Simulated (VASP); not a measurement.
# Ni (P6_3/mmc) in VASP: a series of runs, part 2 of 2

VASP 6.6.1.

### 3 Single point, r2SCAN

This run uses another cell than the first one, of 10.45 Å³/atom, 0.990 times its volume.

The input, POSCAR:

```
Ni
1.0
    2.4458476632      0.0000000000      0.0000000000
   -1.2229238316      2.1181662101      0.0000000000
    0.0000000000      0.0000000000      4.0343469480
Ni
2
Direct
    0.3333333333      0.6666666667      0.2500000000
    0.6666666667      0.3333333333      0.7500000000
```

The input, INCAR.step1:

```
PREC = Accurate ; ENCUT = 520
ISMEAR = -1 ; SIGMA = 0.1
LREAL = F ; LASPH = T
NELM = 60 ; NBANDS = 17
GGA = PE ; ALGO = Normal
EDIFF = 1E-4 ; LWAVE = T
LCHARG = F
```

The input, INCAR.step2:

```
PREC = Accurate ; ENCUT = 520
EDIFF = 1E-6 ; ISMEAR = -1
SIGMA = 0.1 ; LREAL = F
LASPH = T ; NELM = 60
ALGO = Normal ; ISIF = 2
LWAVE = F ; LCHARG = F
METAGGA = R2SCAN ; LMIXTAU = T
NBANDS = 17 ; ISTART = 1
```

The input, KPOINTS:

```
Automatic mesh
0
Gamma
  14 14 8
```

Potentials or basis: VASP PAW PBE potentials, release 64 (Ni).

Started as:

```bash
cat potpaw_PBE.64/Ni/POTCAR > POTCAR
cp INCAR.step1 INCAR
mpirun -np 1 vasp_std > vasp.out
cp INCAR.step2 INCAR
mpirun -np 1 vasp_std > vasp.out
```

OUTCAR:

```text
PREC = Accurate
   ENCUT = 520
   EDIFF = 1E-6
   ISMEAR = -1
   LREAL = F
   LASPH = T
   NELM = 60
   ISIF = 2
   METAGGA = R2SCAN
   ISTART = 1

 ion  position               nearest neighbor table
   1  0.333  0.667  0.250-   2 2.46   2 2.46   2 2.46   2 2.46   2 2.46   2 2.46
   2  0.667  0.333  0.750-   1 2.46   1 2.46   1 2.46   1 2.46   1 2.46   1 2.46

  LATTYP: Found a hexagonal cell.
 ALAT       =     2.4458476632
 C/A-ratio  =     1.6494677934

  Lattice vectors:

 A1 = (   2.4458476632,   0.0000000000,   0.0000000000)
 A2 = (  -1.2229238316,   2.1181662101,   0.0000000000)
 A3 = (   0.0000000000,   0.0000000000,   4.0343469480)

Analysis of symmetry for initial positions (statically):
=====================================================================
 Subroutine PRICEL returns:
 Original cell was already a primitive cell.

 Routine SETGRP: Setting up the symmetry group for a
 hexagonal supercell.

 Subroutine GETGRP returns: Found 24 space group operations
 (whereof 12 operations were pure point group operations)
 out of a pool of 24 trial point group operations.
[... 157 lines left out ...]
  ---------------------------------------------------
  ext. energy  EPLUGINS =         0.00000000
  ---------------------------------------------------
  free energy    TOTEN  =       -23.69278965 eV

  energy without entropy =      -23.51275928  energy(sigma->0) =      -23.60277446

 E-fermi :   9.5802     XC(G=0): -14.6281

 val. band max:        9.5788453200   @ k =   0.3571   0.1429   0.1250
 cond. band min:       9.5814973440   @ k =   0.4286   0.0714   0.1250
 fundamental gap:      0.0026520240
 Fermi energy:         9.5802367524

 k-point     1 :       0.0000    0.0000    0.0000
  band No.  band energies     occupation
      1       0.1030      2.00000
      2       4.7727      2.00000
      3       7.5359      2.00000
      4       7.6202      2.00000
      5       7.6202      2.00000
      6       7.9133      2.00000
[... 457 lines left out ...]
      4       6.3781      2.00000
      5       7.2652      2.00000
      6       7.3510      2.00000
[... 9 lines left out ...]
     16      23.8631      0.00000
     17      25.8613      0.00000

 [... further k-points ...]
[... 5 lines left out ...]
  --------------------------------------------------------------------------------------
  -------------------------------------------------------------------------------------
  Total        0.0871268      0.0871268      0.0688053      0.0000000      0.0000000      0.0000000
  in kB        6.6788204      6.6788204      5.2743604      0.0000000      0.0000000      0.0000000
  external PRESSURE =       6.2106671 kB  Pullay stress =       0.0000000 kB

 VOLUME and BASIS-vectors are now :
 -----------------------------------------------------------------------------
  energy-cutoff  :      520.00
  volume of cell :       20.90
      direct lattice vectors                 reciprocal lattice vectors
     2.445847663  0.000000000  0.000000000     0.408856208  0.236053242  0.000000000
    -1.222923832  2.118166210  0.000000000     0.000000000  0.472106483  0.000000000
     0.000000000  0.000000000  4.034346948     0.000000000  0.000000000  0.247871592

 POSITION                                       TOTAL-FORCE (eV/Angst)
 -----------------------------------------------------------------------------------
     -0.00000      1.41211      1.00859        -0.000000      0.000000      0.000000
      1.22292      0.70606      3.02576         0.000000     -0.000000      0.000000
 -----------------------------------------------------------------------------------
    total drift:                                0.000000      0.000000     -0.000000

  FREE ENERGIE OF THE ION-ELECTRON SYSTEM (eV)
  ---------------------------------------------------
  free  energy   TOTEN  =       -23.6927896470 eV

  energy  without entropy=      -23.5127592829  energy(sigma->0) =      -23.60277446
```

OUTCAR.step1:

```text
PREC = Accurate
   ENCUT = 520
   ISMEAR = -1
   LREAL = F
   LASPH = T
   NELM = 60
[... 701 lines left out ...]
 -----------------------------------------------------------------------------------
     -0.00000      1.41211      1.00859         0.000000     -0.000000      0.000000
      1.22292      0.70606      3.02576         0.000000      0.000000      0.000000
 -----------------------------------------------------------------------------------
    total drift:                                0.000000      0.000000     -0.000000

  FREE ENERGIE OF THE ION-ELECTRON SYSTEM (eV)
  ---------------------------------------------------
  free  energy   TOTEN  =       -10.8642678538 eV

  energy  without entropy=      -10.6801846559  energy(sigma->0) =      -10.77222625
```

OSZICAR.step1:

```text
N       E                     dE             d eps       ncg     rms          rms(c)
DAV:   1     0.871441453498E+02    0.87144E+02   -0.98161E+03  4288   0.175E+03
DAV:   2    -0.982204089489E+01   -0.96966E+02   -0.91118E+02  4083   0.254E+02
DAV:   3    -0.128968240334E+02   -0.30748E+01   -0.29935E+01  4593   0.592E+01
DAV:   4    -0.129319290148E+02   -0.35105E-01   -0.35090E-01  5058   0.545E+00
DAV:   5    -0.129327041439E+02   -0.77513E-03   -0.77511E-03  4799   0.744E-01    0.143E+01
DAV:   6    -0.114824309718E+02    0.14503E+01   -0.97638E+00  4220   0.692E+01    0.792E+00
DAV:   7    -0.109029778116E+02    0.57945E+00   -0.19416E+00  4423   0.281E+01    0.268E+00
DAV:   8    -0.108677441979E+02    0.35234E-01   -0.14340E-02  6262   0.213E+00    0.729E-01
DAV:   9    -0.108642566062E+02    0.34876E-02   -0.93544E-04  6087   0.392E-01    0.529E-02
DAV:  10    -0.108642678538E+02   -0.11248E-04   -0.52923E-05  2856   0.759E-02
   1 F= -.10864268E+02 E0= -.10772226E+02  d E =-.184083E+00
```

Wall time 2 min (1 thread of Intel Xeon Platinum 8488C (Sapphire Rapids), shared host); peak memory 0.15 GiB.

Results:

```yaml
Free_energy: -23.6928 eV
Pressure: 0.6 GPa
Band_gap_on_the_k_mesh: zero (band 10 reaches 9.69 eV, above the bottom of band 11 at 9.07 eV)
```

Caveat: the PAW data sets were made with another functional, which shifts forces and pressure a little; the run has no spin polarisation.

### 4 Single point, r2SCAN (volume scaled by 0.88)

The input, POSCAR:

```
Ni
1.0
    2.3438166122      0.0000000000      0.0000000000
   -1.1719083061      2.0298047280      0.0000000000
    0.0000000000      0.0000000000      3.8660500154
Ni
2
Direct
    0.3333333333      0.6666666667      0.2500000000
    0.6666666667      0.3333333333      0.7500000000
```

The input, INCAR.step1:

```
ALGO = Normal
EDIFF = 1E-4
ENCUT = 520
GGA = PE
ISMEAR = -1
LASPH = True
LCHARG = False
LREAL = False
LWAVE = True
NBANDS = 17
NELM = 80
PREC = Accurate
SIGMA = 0.1
```

The input, INCAR.step2:

```
ALGO = Normal
EDIFF = 1E-6
ENCUT = 520
ISIF = 2
ISMEAR = -1
ISTART = 1
LASPH = True
LCHARG = True
LELF = True
LMIXTAU = True
LREAL = False
LVHAR = True
LWAVE = False
METAGGA = R2SCAN
NBANDS = 17
NELM = 80
PREC = Accurate
SIGMA = 0.1
```

The input, KPOINTS:

```
k-points
0
Gamma
  17 17 9
```

Started as:

```bash
cat potpaw_PBE.64/Ni/POTCAR > POTCAR
cp INCAR.step1 INCAR
mpirun -np 1 vasp_std > vasp.out
cp INCAR.step2 INCAR
mpirun -np 1 vasp_std > vasp.out
```

Wall time 2.1 min (1 thread of Intel Xeon Platinum 8488C (Sapphire Rapids), shared host); peak memory 0.17 GiB.

Results (log left out):

```yaml
Free_energy: -23.4122 eV
Pressure: 39.7 GPa
Band_gap_on_the_k_mesh: zero (band 10 reaches 11.74 eV, above the bottom of band 11 at 11.09 eV)
```

Stress tensor (GPa, compression positive):
```
39.82  0.00  0.00
 0.00 39.82  0.00
 0.00  0.00 39.60
```

Levels at points of the mesh, in eV from the Fermi level:
```csv
k point,band 8,band 9,band 10,band 11,band 12,band 13
"(0.00, 0.00, 0.00)",-1.46,-1.46,-0.63,-0.23,-0.23,7.51
```

Caveat: the cell differs from its parent crystal (volume scaled by 0.88); the PAW data sets were made with another functional, which shifts forces and pressure a little; the run has no spin polarisation. Spin polarisation is off, so any magnetic state and its effect on volume and gap are missing.

### 5 Summary

```tsv
spin	cell	k mesh	gap on the mesh (eV)	pressure (GPa)
collinear, ferromagnetic start	a = 2.449, b = 2.449, c = 4.066 Å, angles 90.0, 90.0, 120.0°, 2 atoms	8 × 8 × 4	none	0.1
off	a = 2.446, b = 2.446, c = 4.034 Å, angles 90.0, 90.0, 120.0°, 2 atoms	14 × 14 × 8	none	0.6
off	a = 2.344, b = 2.344, c = 3.866 Å, angles 90.0, 90.0, 120.0°, 2 atoms	17 × 17 × 9	none	39.7
```

Alike in all rows: task single point; level r2SCAN; potentials or basis VASP PAW PBE potentials, release 64 (Ni); cutoff (eV) 520; smearing fermi-dirac 0.1 eV.

Caveats: some runs use coarse meshes; the PAW data sets were made with another functional, which shifts forces and pressure a little.

Total energies depend on the potentials used, so only differences within one code and one set of settings carry meaning.
